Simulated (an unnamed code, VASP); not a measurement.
## CrAgSe2: VASP beside the unnamed code

INCAR

```
PREC = Accurate
ENCUT = 520
EDIFF = 1E-7
ISMEAR = 0
SIGMA = 0.05
LREAL = False
LASPH = True
NELM = 150
ALGO = Normal
ISIF = 2
LWAVE = False
LCHARG = False
ISPIN = 2
MAGMOM = 3.22 -0.02 -0.15 -0.09
LORBIT = 11
LMAXMIX = 4
LDAU = True
LDAUTYPE = 1
LDAUL = 2 -1 -1
LDAUU = 4 0 0
LDAUJ = 0.7 0 0
LDAUPRINT = 1
NBANDS = 30
```

Contents of KPOINTS:

```
regular mesh
0
Gamma
  6 6 6
```

File POSCAR:

```
CrAgSe2
1.0
    1.8409991200      1.0629013400      7.0766712400
   -1.8409991200      1.0629013400      7.0766712400
    0.0000000000     -2.1258026800      7.0766712400
Cr Ag Se
1 1 2
Direct
    0.0000000000      0.0000000000      0.0000000000
    0.1480000000      0.1480000000      0.1480000000
    0.2640000000      0.2640000000      0.2640000000
    0.7250000000      0.7250000000      0.7250000000
```

Input for the unnamed code:

```yaml
crystal:
  lattice:
    - [1.84099912, 1.06290134, 7.07667124]
    - [-1.84099912, 1.06290134, 7.07667124]
    - [0.0, -2.12580268, 7.07667124]
  atoms:
    - { symbol: Cr, position: [0.0, 0.0, 0.0], spin: 3.0 }
    - { symbol: Ag, position: [0.148, 0.148, 0.148] }
    - { symbol: Se, position: [0.264, 0.264, 0.264] }
    - { symbol: Se, position: [0.725, 0.725, 0.725] }
basis:
  ecutwfc: 420
  ecutrho_ratio: 4
kpoints:
  mp_grid: { grid: [6, 6, 6] }
hamiltonian:
  xc: lda
  hubbard:
    sites:
      - { site: 0, l: d, u: 4.0, j: 0.7, starting_ns: [{ spin: up, occupation_matrix: s0up }, { spin: down, occupation_matrix: s0down }] }
    occupation_matrices:
      s0up:
        matrix:
          - [0.14803, -0.22973, -0.17425, -0.12685, 0.0775]
          - [-0.22973, 0.89529, 0.02129, -0.10475, 0.03449]
          - [-0.17425, 0.02129, 0.46649, 0.435, -0.0691]
          - [-0.12685, -0.10475, 0.435, 0.49317, 0.09663]
          - [0.0775, 0.03449, -0.0691, 0.09663, 0.94701]
      s0down:
        matrix:
          - [0.02, 0.0, 0.0, 0.0, 0.0]
          - [0.0, 0.02, 0.0, 0.0, 0.0]
          - [0.0, 0.0, 0.02, 0.0, 0.0]
          - [0.0, 0.0, 0.0, 0.02, 0.0]
          - [0.0, 0.0, 0.0, 0.0, 0.02]
    ns_hold: { iters: 12 }
scf:
  occupations: { method: gaussian, width: 0.05 }
  lower_state_search: "off"
  max_iter: 150
output:
  forces: true
  stress: true
  eigenvalues: true
  populations: true
  hubbard: { sites: [{ site: 0, l: d }] }
magnetization:
  spin_polarized: true
```

Alike in both runs: task single point; functional LDA; k mesh 6 × 6 × 6; occupations gaussian, width 0.05 eV; collinear spin; Hubbard terms Cr d U = 4.0 eV, J = 0.7 eV.

|  | VASP | unnamed code |
| --- | --- | --- |
| version | VASP 6.6.1 | unnamed code |
| potentials or method | VASP PAW LDA potentials, release 64 (Cr_pv, Ag, Se), cutoff 520 eV | scalar-relativistic, plane waves, PAW |
| valence electrons in the cell | 35 | 65 |

VASP gave:

```
gap on the k mesh at the Fermi level (eV)                     : 0.31
least direct gap on the mesh (eV)                             : 1.07
pressure (GPa)                                                : -2.2
traceless stress, the component that is largest in VASP (GPa) : -1.38
rms of the force components (eV/Å)                            : 0.719
net moment per atom (μB)                                      : 0.75
size of the moment on the site where the two differ most (μB) : 3.05
```

Task: Which values does the unnamed code return?

Result: gap on the k mesh at the Fermi level (eV): 0.06; least direct gap on the mesh (eV): 0.88; pressure (GPa): -2.4; traceless stress, the component that is largest in VASP (GPa): -1.72; rms of the force components (eV/Å): 0.712; net moment per atom (μB): 0.75; size of the moment on the site where the two differ most (μB): 2.93.

LDA's correlation is that of Perdew and Zunger in VASP and of Perdew and Wang (1992) in the unnamed code. Site moments also hang on the region over which each program counts them. The programs project onto different local orbitals, so the same U acts differently, and such runs can settle in different states. Atom by atom the forces differ by 0.024 eV/Å (rms over components). VASP's potentials hold 35 valence electrons a cell and the unnamed code's 65, so a difference there can come from the potentials and not from the codes. The unnamed code's warnings: specified occupation not kept, symmetry narrowed by occupation matrices.

Run times:

- unnamed code: 117 s of wall time on 2 threads of an Arm Neoverse V1, started by `dft run input.yaml --threads 2 --pin off --max-ram 3072MiB --backend cpu --events-out ev --progress --plain --runs-dir out`.

Each run was timed once on a host shared with other jobs, which can slow it. A run may also have computed things that aren't shown. The unnamed code was a development build.
